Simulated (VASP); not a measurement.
# InP (P1) in VASP: single point with r2SCAN

Aim: the single point of InP with r2SCAN.

Program: VASP 6.6.1. These are calculated values, not measurements. Logs are shortened: lines on timing, memory, paths and dates and some standing lists are left out, and cuts for length are marked.

**1. The cell of the first run**

The typed cell holds 16 atoms: a = 8.355 Å, b = 8.355 Å, c = 8.355 Å, α = 60.00°, β = 60.00°, γ = 60.00°.

**2. Single point, r2SCAN**

Input file POSCAR:

```
InP
1.0
    0.0000000000      5.9075751983      5.9075751983
    5.9075751983      0.0000000000      5.9075751983
    5.9075751983      5.9075751983      0.0000000000
In P
8 8
Direct
    0.0066912394      0.0015762812     -0.0036693566
    0.0009200052     -0.0020556657      0.5050972522
    0.0007870403      0.5049722432     -0.0107845432
    0.0039157352      0.4914372484      0.5029692218
    0.4960827246     -0.0055058123     -0.0014603284
    0.5037654029     -0.0045594003      0.5000180109
    0.4974458896      0.5000677775      0.0093476593
    0.4903637961      0.5041075060      0.5005563028
    0.1354523596      0.1331817156      0.1117817341
    0.1243482267      0.1107328266      0.6227430674
    0.1330578915      0.6126272419      0.1203459078
    0.1209514016      0.6339324299      0.6212884943
    0.6290219549      0.1187743662      0.1209139920
    0.6096387907      0.1544075140      0.6327834813
    0.6146169753      0.6331914321      0.1216563439
    0.6208113104      0.6395101837      0.6386814172
```

Input file INCAR.step1:

```
SYSTEM = InP
PREC = Accurate
ENCUT = 520
ISMEAR = -1
SIGMA = 0.19
LREAL = Auto
LASPH = .TRUE.
NELM = 80
NBANDS = 86
GGA = PE
ALGO = Normal
EDIFF = 1E-4
LWAVE = .TRUE.
LCHARG = .FALSE.
```

Input file INCAR.step2:

```
SYSTEM = InP
PREC = Accurate
ENCUT = 520
EDIFF = 1E-7
ISMEAR = -1
SIGMA = 0.19
LREAL = Auto
LASPH = .TRUE.
NELM = 80
ALGO = Normal
ISIF = 2
LWAVE = .FALSE.
LCHARG = .FALSE.
METAGGA = R2SCAN
LMIXTAU = .TRUE.
NBANDS = 86
ISTART = 1
```

Input file KPOINTS:

```
regular mesh
0
G
  2 2 2
  0 0 0
```

Potentials or basis: VASP PAW PBE potentials, release 64 (In_d, P).

Launch:

```
$ cat potpaw_PBE.64/In_d/POTCAR potpaw_PBE.64/P/POTCAR > POTCAR
$ cp INCAR.step1 INCAR
$ mpirun -np 1 vasp_std > vasp.out
$ cp INCAR.step2 INCAR
$ mpirun -np 1 vasp_std > vasp.out
```

OUTCAR:

```text
SYSTEM = InP
   PREC = Accurate
   ENCUT = 520
   EDIFF = 1E-7
   ISMEAR = -1
   LREAL = Auto
   LASPH = .TRUE.
   NELM = 80
   ISIF = 2
   METAGGA = R2SCAN
   ISTART = 1

 ion  position               nearest neighbor table
   1  0.007  0.002  0.996-  10 2.55   9 2.56  13 2.58  11 2.65
   2  0.001  0.998  0.505-  10 2.41  12 2.48  14 2.68   9 2.68
   3  0.001  0.505  0.989-  12 2.51  11 2.53   9 2.54  15 2.63
   4  0.004  0.491  0.503-  12 2.58  10 2.60  11 2.61  16 2.62
   5  0.496  0.994  0.999-   9 2.46  15 2.46  14 2.51  13 2.59
   6  0.504  0.995  0.500-  16 2.43  13 2.59  10 2.59  14 2.72
[... 8 lines left out ...]
  15  0.615  0.633  0.122-   5 2.46   7 2.48   8 2.58   3 2.63
  16  0.621  0.640  0.639-   6 2.43   7 2.53   4 2.62   8 2.76

  LATTYP: Found a face centered cubic cell.
 ALAT       =    11.8151503966

  Lattice vectors:

 A1 = (   0.0000000000,   5.9075751983,   5.9075751983)
 A2 = (   5.9075751983,   0.0000000000,   5.9075751983)
 A3 = (   5.9075751983,   5.9075751983,   0.0000000000)

Analysis of symmetry for initial positions (statically):
=====================================================================
 Subroutine PRICEL returns:
 Original cell was already a primitive cell.

 Routine SETGRP: Setting up the symmetry group for a
 face centered cubic supercell.

 Subroutine GETGRP returns: Found  1 space group operations
 (whereof  1 operations were pure point group operations)
 out of a pool of 48 trial point group operations.

The static configuration has the point symmetry C_1 .

Analysis of symmetry for dynamics (positions and initial velocities):
=====================================================================
 Subroutine PRICEL returns:
 Original cell was already a primitive cell.

 Routine SETGRP: Setting up the symmetry group for a
 face centered cubic supercell.

 Subroutine GETGRP returns: Found  1 space group operations
 (whereof  1 operations were pure point group operations)
 out of a pool of 48 trial point group operations.

The dynamic configuration has the point symmetry C_1 .

 Subroutine INISYM returns: Found  1 space group operations
 (whereof  1 operations are pure point group operations),
 and found     1 'primitive' translations

----------------------------------------------------------------------------------------

                                     Primitive cell

  volume of cell :     412.3422

  direct lattice vectors                    reciprocal lattice vectors
     0.000000000  5.907575198  5.907575198    -0.084637094  0.084637094  0.084637094
     5.907575198  0.000000000  5.907575198     0.084637094 -0.084637094  0.084637094
     5.907575198  5.907575198  0.000000000     0.084637094  0.084637094 -0.084637094

  length of vectors
     8.354572966  8.354572966  8.354572966     0.146595748  0.146595748  0.146595748

  position of ions in fractional coordinates (direct lattice)
     0.006691239  0.001576281  0.996330643
     0.000920005  0.997944334  0.505097252
     0.000787040  0.504972243  0.989215457
     0.003915735  0.491437248  0.502969222
     0.496082725  0.994494188  0.998539672
     0.503765403  0.995440600  0.500018011
[... 8 lines left out ...]
     0.614616975  0.633191432  0.121656344
     0.620811310  0.639510184  0.638681417

  ion indices of the primitive-cell ions
   primitive index   ion index
                 1           1
                 2           2
                 3           3
                 4           4
                 5           5
                 6           6
[... 8 lines left out ...]
                15          15
                16          16

----------------------------------------------------------------------------------------

 KPOINTS: regular mesh

Automatic generation of k-mesh.
 Grid dimensions read from file:
 generate k-points for:    2    2    2

 Generating k-lattice:

  Cartesian coordinates                     Fractional coordinates (reciprocal lattice)
    -0.042318547  0.042318547  0.042318547     0.500000000  0.000000000  0.000000000
     0.042318547 -0.042318547  0.042318547     0.000000000  0.500000000  0.000000000
     0.042318547  0.042318547 -0.042318547     0.000000000  0.000000000  0.500000000

  Length of vectors
     0.073297874  0.073297874  0.073297874

  Shift w.r.t. Gamma in fractional coordinates (k-lattice)
     0.000000000  0.000000000  0.000000000

 Subroutine IBZKPT returns following result:
 ===========================================

 Found      8 irreducible k-points:

 Following reciprocal coordinates:
            Coordinates               Weight
  0.000000  0.000000  0.000000      1.000000
  0.500000  0.000000  0.000000      1.000000
  0.000000  0.500000  0.000000      1.000000
  0.000000  0.000000  0.500000      1.000000
  0.500000  0.500000  0.500000      1.000000
  0.500000  0.500000  0.000000      1.000000
  0.000000  0.500000  0.500000      1.000000
  0.500000  0.000000  0.500000      1.000000
   k-points           NKPTS =      8   k-points in BZ     NKDIM =      8   number of bands    NBANDS=     86
   number of dos      NEDOS =    301   number of ions     NIONS =     16
   total plane-waves  NPLWV = 262144
   dimension x,y,z NGX =    64 NGY =   64 NGZ =   64
   dimension x,y,z NGXF=   128 NGYF=  128 NGZF=  128
   ions per type =               8   8
   NGX,Y,Z   is equivalent  to a cutoff of  12.74, 12.74, 12.74 a.u.
   NGXF,Y,Z  is equivalent  to a cutoff of  25.47, 25.47, 25.47 a.u.
 SYSTEM =  InP
   PREC   = accura    normal or accurate (medium, high low for compatibility)
   ISTART =      1    job   : 0-new  1-cont  2-samecut
   ICHARG =      0    charge: 1-file 2-atom 10-const
   ISPIN  =      1    spin polarized calculation?
   LNONCOLLINEAR =      F non collinear calculations
   LSORBIT =      F    spin-orbit coupling
   LASPH  =      T    aspherical Exc in radial PAW
   ENCUT  =  520.0 eV  38.22 Ry    6.18 a.u.  15.53 15.53 15.53*2*pi/ulx,y,z
   NELM   =     80;   NELMIN=  2; NELMDL=  0     # of ELM steps
   EDIFF  = 0.1E-06   stopping-criterion for ELM
   LREAL  =      T    real-space projection
   EDIFFG = 0.1E-05   stopping-criterion for IOM
   NSW    =      0    number of steps for IOM
   IBRION =     -1    ionic relax: 0-MD 1-quasi-New 2-CG
   NFREE  =      0    steps in history (QN), initial steepest desc. (CG)
   ISIF   =      2    stress and relaxation
   ISYM   =      2    0-nonsym 1-usesym 2-fastsym
   POTIM  = 0.5000    time-step for ionic-motion
   TEBEG  =    0.0;   TEEND  =   0.0 temperature during run
   PSTRESS=    0.0 pullay stress
   NELECT =     144.0000    total number of electrons
   NUPDOWN=      -1.0000    fix difference up-down
   EMIN   =  10.00;   EMAX   =-10.00  energy-range for DOS
   EFERMI =   0.00;   METHOD = LEGACY
   ISMEAR =    -1;   SIGMA  =   0.19  broadening in eV -4-tet -1-fermi 0-gaus
   EFERMI_NEDOS =   21; number of points for ismear=-14 and -15
   IALGO  =     38    algorithm
   IMIX   =      4    mixing-type and parameters
     AMIX     =   0.40;   BMIX     =  1.00
     AMIX_MAG =   1.60;   BMIX_MAG =  1.00
  volume/ion in A,a.u.               =      25.77       173.91
  Fermi-wavevector in a.u.,A,eV,Ry     =   1.152860  2.178589 18.083301  1.329085
  Thomas-Fermi vector in A             =   2.289508
   LORBIT       =      0    0 simple, 1 ext, 2 COOP (PROOUT), +10 PAW based schemes
   METAGGA = R2SCAN    functional components
   LHFCALC =     F    Hartree Fock is set to
   AEXX    =    0.0000 exact exchange contribution
   IVDW    =     0    specifies the selected vdW correction
   LEPSILON=     F    determine dielectric tensor
   LRPA    =     F    only Hartree local field effects (RPA)
 non-spin polarized calculation
  energy-cutoff  :      520.00
  volume of cell :      412.34
 maximum number of plane-waves:     11094
 NGX is ok and might be reduce to    64
   NGX = 31   NGY = 31   NGZ = 31

 number of electron     143.9999994 magnetization

 Free energy of the ion-electron system (eV)
  ---------------------------------------------------
  ext. energy  EPLUGINS =         0.00000000
  ---------------------------------------------------
  free energy    TOTEN  =      -256.80402814 eV

  energy without entropy =     -256.73921147  energy(sigma->0) =     -256.77161981

 E-fermi :   5.4354     XC(G=0):  -9.7580

 val. band max:        4.8712267452   @ k =   0.0000   0.0000   0.0000
 cond. band min:       5.7812936684   @ k =   0.0000   0.0000   0.0000
 fundamental gap:      0.9100669232
 Fermi energy:         5.4354374112

 k-point     1 :       0.0000    0.0000    0.0000
  band No.  band energies     occupation
      1     -10.1686      2.00000
      2     -10.1414      2.00000
      3     -10.1099      2.00000
      4     -10.0785      2.00000
      5     -10.0422      2.00000
      6     -10.0007      2.00000
[... 76 lines left out ...]
     83       7.4560      0.00005
     84       9.1119      0.00000

 k-point     2 :       0.5000    0.0000    0.0000
  band No.  band energies     occupation
      1     -10.1602      2.00000
      2     -10.1082      2.00000
      3     -10.0996      2.00000
      4     -10.0715      2.00000
      5     -10.0464      2.00000
      6      -9.9869      2.00000
[... 511 lines left out ...]
     83       9.4517      0.00000
     84       9.5290      0.00000

 k-point     8 :       0.5000    0.0000    0.5000
  band No.  band energies     occupation
      1     -10.1559      2.00000
      2     -10.1071      2.00000
      3     -10.0833      2.00000
      4     -10.0523      2.00000
      5     -10.0505      2.00000
      6     -10.0052      2.00000
[... 76 lines left out ...]
     83       9.4484      0.00000
     84       9.7713      0.00000
 [bands above 84 left out]

------------------------ aborting loop because EDIFF is reached ----------------------------------------

  FORCE on cell =-STRESS in cart. coord.  units (eV):
  Direction    XX          YY          ZZ          XY          YZ          ZX
  --------------------------------------------------------------------------------------
  -------------------------------------------------------------------------------------
  Total        1.2114773      2.4455146      2.0236242     -1.5854262     -1.3401925      1.7313785
  in kB        4.7072589      9.5021758      7.8628988     -6.1602570     -5.2073888      6.7273626
  external PRESSURE =       7.3574445 kB  Pullay stress =       0.0000000 kB

 VOLUME and BASIS-vectors are now :
 -----------------------------------------------------------------------------
  energy-cutoff  :      520.00
  volume of cell :      412.34
      direct lattice vectors                 reciprocal lattice vectors
     0.000000000  5.907575198  5.907575198    -0.084637094  0.084637094  0.084637094
     5.907575198  0.000000000  5.907575198     0.084637094 -0.084637094  0.084637094
     5.907575198  5.907575198  0.000000000     0.084637094  0.084637094 -0.084637094

 POSITION                                       TOTAL-FORCE (eV/Angst)
 -----------------------------------------------------------------------------------
      5.89521      5.92543      0.04884        -0.125335      0.176607     -0.474789
      8.87933      2.98933      5.90087        -0.200105     -1.572554     -0.196553
      8.82703      5.84851      2.98781         0.354695      0.040471     -0.311826
      5.87453      2.99446      2.92634         0.002358     -0.419113     -0.127999
     11.77400      8.82959      8.80570         0.365692      0.197886      0.778420
      8.83453      5.92993      8.85667         0.707347     -0.382351      0.874005
[... 8 lines left out ...]
      4.45932      4.34959      7.37152        -0.163081      1.126691      0.095338
      7.55101      7.44055      7.44544        -1.459543      0.131421     -0.591206
 -----------------------------------------------------------------------------------
    total drift:                                0.018361     -0.004041     -0.000731

  FREE ENERGIE OF THE ION-ELECTRON SYSTEM (eV)
  ---------------------------------------------------
  free  energy   TOTEN  =      -256.8040281435 eV

  energy  without entropy=     -256.7392114709  energy(sigma->0) =     -256.77161981
```

Run time: 25 min. Hardware: 1 thread of AMD EPYC 9R45 (Zen 5), shared host; peak memory 0.7 GiB.

What came out:

| Quantity | Value |
| --- | --- |
| Free energy | -256.8040 eV |
| Pressure | 0.7 GPa |
| Largest force | 2.233 eV/Å |
| Band gap on the k mesh | 0.91 eV |

Forces in eV/Å, atoms in the order of the input:
```
In  -0.125  0.177 -0.475
In  -0.200 -1.573 -0.197
In   0.355  0.040 -0.312
In   0.002 -0.419 -0.128
In   0.366  0.198  0.778
In   0.707 -0.382  0.874
In  -0.740  0.024 -0.350
In   0.973 -0.135  1.374
P    0.586 -0.172 -1.123
P    0.891  0.636  1.109
P    1.009 -0.249 -0.083
P   -0.448 -0.163 -0.367
P    0.282  0.191  0.118
P   -2.035  0.570 -0.724
P   -0.163  1.127  0.095
P   -1.460  0.131 -0.591
```

Caveat: the k points lie up to 0.46 Å⁻¹ apart; the atoms stand as in a frame of molecular dynamics; the PAW data sets were made with another functional, which shifts forces and pressure a little; spin-orbit coupling is left out, which moves the levels of the heavy elements.
